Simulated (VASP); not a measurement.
# Zr7SiO16 (a cell with a defect) in VASP: relaxation of the atoms with PBE

Aim: the relaxation of the atoms of Zr7SiO16 (a cell with a defect) with PBE.

All numbers are computed with VASP 6.6.1; they aren't measurements. Logs are shortened: lines on timing, memory, paths and dates and some standing lists are left out, and cuts for length are marked.

### Step 1. The cell of the first run

The cell holds a defect, 24 atoms: a = 6.817 Å, b = 7.376 Å, c = 7.376 Å, α = 90.58°, β = 116.25°, γ = 116.25°.

### Step 2. Relaxation of the atoms, PBE

File INCAR:

```
SYSTEM = Zr7SiO16
PREC     = Accurate       ! precision mode
ENCUT    = 520            ! plane-wave cutoff, eV
EDIFF    = 1E-7           ! SCF threshold, eV
ISMEAR   = 0              ! smearing method
SIGMA    = 0.02           ! smearing width, eV
LREAL    = .FALSE.        ! projectors in reciprocal space
LASPH    = .TRUE.         ! aspherical terms in the spheres
NELM     = 120            ! most SCF steps
ALGO     = Normal         ! electronic algorithm
ISIF     = 2              ! what is computed and relaxed
LWAVE    = .FALSE.        ! write WAVECAR
LCHARG   = .FALSE.        ! write CHGCAR
GGA      = PE             ! functional
IBRION   = 2              ! ionic algorithm
NSW      = 60             ! ionic steps
EDIFFG   = -0.03          ! ionic threshold
GGA_COMPAT= .FALSE.      
NELMIN   = 4            
KPAR     = 2            
NCORE    = 2
```

File KPOINTS:

```
Automatic mesh
0
Gamma
  2 2 2
  0.5 0.5 0.5
```

File POSCAR:

```
Zr7SiO16
1.0
   -4.2974407741      0.0000000000     -5.2917550941
    5.1895664815      5.2420801746     -0.0119863860
    5.1895664815     -5.2420801746     -0.0119863860
Si Zr O
1 7 16
Direct
    0.2100338419      0.4452362339      0.4890297915
    0.2100338419      0.9452362339      0.9890297915
    0.7100338419      0.4890297915      0.9452362339
    0.7100338419      0.9890297915      0.4452362339
    0.2899661581      0.0109702085      0.5547637661
    0.2899661581      0.5109702085      0.0547637661
    0.7899661581      0.0547637661      0.0109702085
    0.7899661581      0.5547637661      0.5109702085
    0.1499981753      0.6943158908      0.5206663200
    0.1499981753      0.1943158908      0.0206663200
    0.6499981753      0.0206663200      0.6943158908
    0.6499981753      0.5206663200      0.1943158908
    0.9755306553      0.3906502659      0.1338962514
    0.9755306553      0.8906502659      0.6338962514
    0.5244693447      0.3661037486      0.6093497341
    0.5244693447      0.8661037486      0.1093497341
    0.4755306553      0.1338962514      0.8906502659
    0.4755306553      0.6338962514      0.3906502659
    0.0244693447      0.1093497341      0.3661037486
    0.0244693447      0.6093497341      0.8661037486
    0.3500018247      0.4793336800      0.8056841092
    0.3500018247      0.9793336800      0.3056841092
    0.8500018247      0.8056841092      0.9793336800
    0.8500018247      0.3056841092      0.4793336800
```

Potentials or basis: VASP PAW PBE potentials, release 64 (Si, Zr_sv, O).

Launch:

```console
> cat potpaw_PBE.64/Si/POTCAR potpaw_PBE.64/Zr_sv/POTCAR potpaw_PBE.64/O/POTCAR > POTCAR
> mpirun -np 4 vasp_std > vasp.out
```

OUTCAR:

```text
SYSTEM = Zr7SiO16
   PREC = Accurate
   ENCUT = 520
   EDIFF = 1E-7
   ISMEAR = 0
   LREAL = .FALSE.
   LASPH = .TRUE.
   NELM = 120
   ISIF = 2
   GGA = PE
   IBRION = 2
   NSW = 60
   EDIFFG = -0.03
   NELMIN = 4

 ion  position               nearest neighbor table
   1  0.210  0.445  0.489-  21 2.06   9 2.08  18 2.17  24 2.17  19 2.17  15 2.27  13 2.30   8 3.37
                             3 3.45   4 3.45   6 3.48   5 3.48
   2  0.210  0.945  0.989-  22 2.06  10 2.08  17 2.17  23 2.17  20 2.17  16 2.27  14 2.30   7 3.37
                             4 3.45   3 3.45   6 3.48   5 3.48   8 3.54   7 3.59
   3  0.710  0.489  0.945-  23 2.06  12 2.08  13 2.17  21 2.17  15 2.17  20 2.27  17 2.30   6 3.37
                             2 3.45   1 3.45   7 3.48   8 3.48   5 3.54   6 3.59
   4  0.710  0.989  0.445-  24 2.06  11 2.08  14 2.17  22 2.17  16 2.17  19 2.27  18 2.30   5 3.37
                             1 3.45   2 3.45   7 3.48   8 3.48   6 3.54   5 3.59
   5  0.290  0.011  0.555-   9 2.06  22 2.08  19 2.17  11 2.17  17 2.17  14 2.27  15 2.30   4 3.37
                             7 3.45   8 3.45   1 3.48   2 3.48   3 3.54   4 3.59
   6  0.290  0.511  0.055-  10 2.06  21 2.08  20 2.17  12 2.17  18 2.17  13 2.27  16 2.30   3 3.37
                             8 3.45   7 3.45   1 3.48   2 3.48   4 3.54   3 3.59
   7  0.790  0.055  0.011-  11 2.06  23 2.08  16 2.17  10 2.17  13 2.17  17 2.27  19 2.30   2 3.37
                             6 3.45   5 3.45   4 3.48   3 3.48   2 3.59
   8  0.790  0.555  0.511-  12 2.06  24 2.08  15 2.17   9 2.17  14 2.17  18 2.27  20 2.30   1 3.37
                             5 3.45   6 3.45   4 3.48   3 3.48   2 3.54
   9  0.150  0.694  0.521-   5 2.06   1 2.08   8 2.17
  10  0.150  0.194  0.021-   6 2.06   2 2.08   7 2.17
  11  0.650  0.021  0.694-   7 2.06   4 2.08   5 2.17
  12  0.650  0.521  0.194-   8 2.06   3 2.08   6 2.17
  13  0.976  0.391  0.134-   3 2.17   7 2.17   6 2.27   1 2.30
  14  0.976  0.891  0.634-   4 2.17   8 2.17   5 2.27   2 2.30
  15  0.524  0.366  0.609-   8 2.17   3 2.17   1 2.27   5 2.30
  16  0.524  0.866  0.109-   7 2.17   4 2.17   2 2.27   6 2.30
  17  0.476  0.134  0.891-   2 2.17   5 2.17   7 2.27   3 2.30
  18  0.476  0.634  0.391-   1 2.17   6 2.17   8 2.27   4 2.30
  19  0.024  0.109  0.366-   5 2.17   1 2.17   4 2.27   7 2.30
  20  0.024  0.609  0.866-   6 2.17   2 2.17   3 2.27   8 2.30
  21  0.350  0.479  0.806-   1 2.06   6 2.08   3 2.17
  22  0.350  0.979  0.306-   2 2.06   5 2.08   4 2.17
  23  0.850  0.806  0.979-   3 2.06   7 2.08   2 2.17
  24  0.850  0.306  0.479-   4 2.06   8 2.08   1 2.17

  LATTYP: Found a base centered monoclinic cell.
 ALAT       =    10.3791606480
 B/A-ratio  =     1.0101163962
 C/A-ratio  =     0.6567910547
 COS(beta)  =    -0.6286115198

  Lattice vectors:

 A1 = (   5.1895664815,   5.2420801746,  -0.0119863860)
 A2 = (   5.1895664815,  -5.2420801746,  -0.0119863860)
 A3 = (  -4.2974407741,   0.0000000000,  -5.2917550941)

Analysis of symmetry for initial positions (statically):
=====================================================================
 Subroutine PRICEL returns:
 Original cell was already a primitive cell.

 Routine SETGRP: Setting up the symmetry group for a
 base centered monoclinic supercell.

 Subroutine GETGRP returns: Found  1 space group operations
 (whereof  1 operations were pure point group operations)
 out of a pool of  4 trial point group operations.

The static configuration has the point symmetry C_1 .

Analysis of symmetry for dynamics (positions and initial velocities):
=====================================================================
 Subroutine PRICEL returns:
 Original cell was already a primitive cell.

 Routine SETGRP: Setting up the symmetry group for a
 base centered monoclinic supercell.

 Subroutine GETGRP returns: Found  1 space group operations
 (whereof  1 operations were pure point group operations)
 out of a pool of  4 trial point group operations.

The dynamic configuration has the point symmetry C_1 .

 Subroutine INISYM returns: Found  1 space group operations
 (whereof  1 operations are pure point group operations),
 and found     1 'primitive' translations

----------------------------------------------------------------------------------------

                                     Primitive cell

  volume of cell :     288.4552

  direct lattice vectors                    reciprocal lattice vectors
[... 81 lines left out ...]
 Subroutine IBZKPT returns following result:
 ===========================================

 Found      4 irreducible k-points:

 Following reciprocal coordinates:
            Coordinates               Weight
  0.250000  0.250000  0.250000      2.000000
 -0.250000  0.250000  0.250000      2.000000
  0.250000 -0.250000  0.250000      2.000000
 -0.250000 -0.250000  0.250000      2.000000
   k-points           NKPTS =      4   k-points in BZ     NKDIM =      4   number of bands    NBANDS=    110
   number of dos      NEDOS =    301   number of ions     NIONS =     24
   total plane-waves  NPLWV = 169344
   dimension x,y,z NGX =    54 NGY =   56 NGZ =   56
   dimension x,y,z NGXF=   108 NGYF=  112 NGZF=  112
   ions per type =               1   7  16
   NGX,Y,Z   is equivalent  to a cutoff of  13.17, 12.62, 12.62 a.u.
   NGXF,Y,Z  is equivalent  to a cutoff of  26.34, 25.24, 25.24 a.u.
 SYSTEM =  Zr7SiO16
   PREC   = accura    normal or accurate (medium, high low for compatibility)
   ISTART =      0    job   : 0-new  1-cont  2-samecut
   ICHARG =      2    charge: 1-file 2-atom 10-const
   ISPIN  =      1    spin polarized calculation?
   LNONCOLLINEAR =      F non collinear calculations
   LSORBIT =      F    spin-orbit coupling
   LASPH  =      T    aspherical Exc in radial PAW
   ENCUT  =  520.0 eV  38.22 Ry    6.18 a.u.  12.67 13.72 13.72*2*pi/ulx,y,z
   NELM   =    120;   NELMIN=  4; NELMDL= -5     # of ELM steps
   EDIFF  = 0.1E-06   stopping-criterion for ELM
   LREAL  =      F    real-space projection
   EDIFFG = -.3E-01   stopping-criterion for IOM
   NSW    =     60    number of steps for IOM
   IBRION =      2    ionic relax: 0-MD 1-quasi-New 2-CG
   NFREE  =      1    steps in history (QN), initial steepest desc. (CG)
   ISIF   =      2    stress and relaxation
   ISYM   =      2    0-nonsym 1-usesym 2-fastsym
   POTIM  = 0.5000    time-step for ionic-motion
   TEBEG  =    0.0;   TEEND  =   0.0 temperature during run
   PSTRESS=    0.0 pullay stress
   NELECT =     184.0000    total number of electrons
   NUPDOWN=      -1.0000    fix difference up-down
   EMIN   =  10.00;   EMAX   =-10.00  energy-range for DOS
   EFERMI =   0.00;   METHOD = LEGACY
   ISMEAR =     0;   SIGMA  =   0.02  broadening in eV -4-tet -1-fermi 0-gaus
   EFERMI_NEDOS =   21; number of points for ismear=-14 and -15
   IALGO  =     38    algorithm
   IMIX   =      4    mixing-type and parameters
     AMIX     =   0.40;   BMIX     =  1.00
     AMIX_MAG =   1.60;   BMIX_MAG =  1.00
  volume/ion in A,a.u.               =      12.02        81.11
  Fermi-wavevector in a.u.,A,eV,Ry     =   1.409250  2.663096 27.020968  1.985985
  Thomas-Fermi vector in A             =   2.531325
   LORBIT       =      0    0 simple, 1 ext, 2 COOP (PROOUT), +10 PAW based schemes
   GGA     = PE    functional components
   LHFCALC =     F    Hartree Fock is set to
   AEXX    =    0.0000 exact exchange contribution
   IVDW    =     0    specifies the selected vdW correction
   LEPSILON=     F    determine dielectric tensor
   LRPA    =     F    only Hartree local field effects (RPA)
 conjugate gradient relaxation of ions
 non-spin polarized calculation
 Gauss-broadening in eV      SIGMA  =   0.02
  energy-cutoff  :      520.00
  volume of cell :      288.46
 maximum number of plane-waves:      7778
 NGX is ok and might be reduce to    50
   NGX = 25   NGY = 27   NGZ = 27

--------------------------------------- Ionic step        1  -------------------------------------------

 number of electron     184.0000003 magnetization

 Free energy of the ion-electron system (eV)
  ---------------------------------------------------
  ext. energy  EPLUGINS =         0.00000000
  ---------------------------------------------------
  free energy    TOTEN  =      -220.30737267 eV

  energy without entropy =     -220.30737267  energy(sigma->0) =     -220.30737267

------------------------ aborting loop because EDIFF is reached ----------------------------------------

  FORCE on cell =-STRESS in cart. coord.  units (eV):
  Direction    XX          YY          ZZ          XY          YZ          ZX
  --------------------------------------------------------------------------------------
  -------------------------------------------------------------------------------------
  Total      -10.5140011    -10.4314009     -8.5546212      0.8369091      0.2269468     -0.3889656
  in kB      -58.3983098    -57.9395208    -47.5152530      4.6484754      1.2605391     -2.1604462
  external PRESSURE =     -54.6176945 kB  Pullay stress =       0.0000000 kB
[... 155 lines left out ...]
  FREE ENERGIE OF THE ION-ELECTRON SYSTEM (eV)
  ---------------------------------------------------
  free  energy   TOTEN  =      -221.5666839903 eV

  energy  without entropy=     -221.5666839903  energy(sigma->0) =     -221.56668399

[... ionic steps 4 to 34 ...]

--------------------------------------- Ionic step       35  -------------------------------------------

 number of electron     184.0000005 magnetization

------------------------ aborting loop because EDIFF is reached ----------------------------------------
[... 111 lines left out ...]
--------------------------------------- Ionic step       37  -------------------------------------------

 number of electron     184.0000005 magnetization

 Free energy of the ion-electron system (eV)
  ---------------------------------------------------
  ext. energy  EPLUGINS =         0.00000000
  ---------------------------------------------------
  free energy    TOTEN  =      -222.96166382 eV

  energy without entropy =     -222.96166382  energy(sigma->0) =     -222.96166382

 E-fermi :   5.4447     XC(G=0): -11.0530

 val. band max:        5.3218689734   @ k =  -0.2500   0.2500   0.2500
 cond. band min:       9.0829355816   @ k =   0.2500  -0.2500   0.2500
 fundamental gap:      3.7610666082
 Fermi energy:         5.4447028675

 k-point     1 :       0.2500    0.2500    0.2500
  band No.  band energies     occupation
      1     -42.5802      2.00000
      2     -42.4402      2.00000
      3     -42.4225      2.00000
      4     -42.4032      2.00000
      5     -42.3430      2.00000
      6     -42.3113      2.00000
[... 417 lines left out ...]
    103      10.5027      0.00000
    104      10.5877      0.00000
 [bands above 104 left out]

------------------------ aborting loop because EDIFF is reached ----------------------------------------

  FORCE on cell =-STRESS in cart. coord.  units (eV):
  Direction    XX          YY          ZZ          XY          YZ          ZX
  --------------------------------------------------------------------------------------
  -------------------------------------------------------------------------------------
  Total       -6.8046433    -10.1647254     -0.9003979      4.2594715      3.3372377     -0.1592550
  in kB      -37.7952848    -56.4583147     -5.0011137     23.6585419     18.5361442     -0.8845558
  external PRESSURE =     -33.0849044 kB  Pullay stress =       0.0000000 kB
[... 39 lines left out ...]
  FREE ENERGIE OF THE ION-ELECTRON SYSTEM (eV)
  ---------------------------------------------------
  free  energy   TOTEN  =      -222.9616638234 eV

  energy  without entropy=     -222.9616638234  energy(sigma->0) =     -222.96166382

 reached required accuracy - stopping structural energy minimisation
```

Run time: 25 min. Hardware: 4 MPI ranks of Intel Xeon Platinum 8259CL at 2.50GHz (Skylake/Cascade Lake), shared host; peak memory 0.31 GiB.

Results:

| Property | Result |
| --- | --- |
| Free energy | -222.9617 eV |
| Energy gained by relaxing | 110.6 meV/atom |
| Ionic steps | 37 |
| Pressure after relaxing | -3.3 GPa |
| Largest force after relaxing | 0.030 eV/Å |
| Band gap on the k mesh | 3.76 eV |

Forces on the atoms (eV/Å):
```
Si  -0.001 -0.022 -0.003
Zr   0.018  0.004  0.006
Zr   0.009  0.015  0.006
Zr   0.003  0.003 -0.004
Zr  -0.013 -0.003  0.004
Zr  -0.019  0.007  0.006
Zr  -0.002  0.007 -0.002
Zr  -0.023 -0.016 -0.002
O    0.012  0.006  0.012
O    0.014  0.025  0.008
O    0.019 -0.001 -0.006
O    0.013 -0.009  0.010
O   -0.003 -0.002  0.000
O   -0.008  0.008  0.001
O   -0.007 -0.014  0.002
O    0.003 -0.006 -0.001
O    0.004 -0.002  0.001
O   -0.005  0.013  0.006
O   -0.005 -0.006 -0.004
O   -0.014  0.007 -0.012
O    0.006  0.002 -0.018
O    0.003 -0.007 -0.011
O   -0.013 -0.002 -0.005
O    0.008 -0.008  0.005
```

The path:
| step | energy change (eV) | largest force (eV/Å) | pressure (GPa) |
| --- | --- | --- | --- |
| 1 | 0.0000 | 2.7265 | -5.46 |
| 2 | -1.0659 | 1.7169 | -7.13 |
| 3 | -1.2593 | 1.6389 | -7.20 |
| 4 | -1.5898 | 1.7870 | -6.66 |
| 5 | -1.6377 | 1.8425 | -6.13 |
| 6 | -1.9267 | 1.2610 | -5.70 |
| 7 | -2.0474 | 0.9394 | -5.05 |
| 8 | -2.1987 | 0.4704 | -4.98 |
| 9 | -2.2177 | 0.6936 | -4.86 |
| 10 | -2.3129 | 0.4309 | -4.72 |
| 11 | -2.3477 | 0.5629 | -4.45 |
| 12 | -2.4261 | 0.5424 | -4.25 |
| 13 | -2.4373 | 0.5400 | -4.09 |
| 14 | -2.5219 | 0.3635 | -3.84 |
| 15 | -2.5433 | 0.3699 | -3.56 |
| 16 | -2.5823 | 0.4144 | -3.43 |
| 17 | -2.5823 | 0.4190 | -3.43 |
| 18 | -2.6111 | 0.2285 | -3.35 |
| 19 | -2.6121 | 0.2416 | -3.32 |
| 20 | -2.6265 | 0.2049 | -3.31 |
| 21 | -2.6265 | 0.2055 | -3.31 |
| 22 | -2.6355 | 0.1614 | -3.33 |
| 23 | -2.6355 | 0.1638 | -3.33 |
| 24 | -2.6419 | 0.0910 | -3.34 |
| 25 | -2.6424 | 0.1048 | -3.35 |
| 26 | -2.6465 | 0.0803 | -3.37 |
| 27 | -2.6467 | 0.0947 | -3.38 |
| 28 | -2.6499 | 0.0644 | -3.42 |
| 29 | -2.6500 | 0.0822 | -3.43 |
| 30 | -2.6518 | 0.0618 | -3.39 |
| 31 | -2.6518 | 0.0635 | -3.39 |
| 32 | -2.6529 | 0.0463 | -3.37 |
| 33 | -2.6529 | 0.0556 | -3.36 |
| 34 | -2.6538 | 0.0341 | -3.32 |
| 35 | -2.6538 | 0.0470 | -3.31 |
| 36 | -2.6543 | 0.0327 | -3.31 |
| 37 | -2.6543 | 0.0297 | -3.31 |

Final structure:
```cif
data_structure
_symmetry_space_group_name_H-M 'P 1'
_symmetry_Int_Tables_number 1
_cell_length_a 6.8169
_cell_length_b 7.3764
_cell_length_c 7.3764
_cell_angle_alpha 90.577
_cell_angle_beta 116.248
_cell_angle_gamma 116.248
_cell_volume 288.46
loop_
_atom_site_label
_atom_site_type_symbol
_atom_site_fract_x
_atom_site_fract_y
_atom_site_fract_z
_atom_site_occupancy
Si1 Si 0.18930 0.46117 0.50238 1
Zr1 Zr 0.21724 0.95089 0.99958 1
Zr2 Zr 0.70290 0.49404 0.93732 1
Zr3 Zr 0.73472 0.01549 0.45913 1
Zr4 Zr 0.29283 0.01477 0.55210 1
Zr5 Zr 0.27331 0.50490 0.06371 1
Zr6 Zr 0.78546 0.05516 0.00822 1
Zr7 Zr 0.77441 0.54567 0.50679 1
O1 O 0.14016 0.67704 0.49645 1
O2 O 0.12623 0.18957 0.98599 1
O3 O 0.63637 0.99435 0.68963 1
O4 O 0.61606 0.50510 0.18517 1
O5 O 0.94683 0.38054 0.10200 1
O6 O 0.95489 0.87652 0.60114 1
O7 O 0.58633 0.34371 0.64206 1
O8 O 0.54942 0.86787 0.13955 1
O9 O 0.45876 0.11330 0.88467 1
O10 O 0.40863 0.56298 0.40319 1
O11 O 0.07732 0.17387 0.39744 1
O12 O 0.04670 0.63297 0.87186 1
O13 O 0.35211 0.48829 0.76569 1
O14 O 0.37698 0.00987 0.31332 1
O15 O 0.87114 0.81495 0.00997 1
O16 O 0.88188 0.32698 0.48264 1
```

Caveat: the k points lie up to 0.55 Å⁻¹ apart.
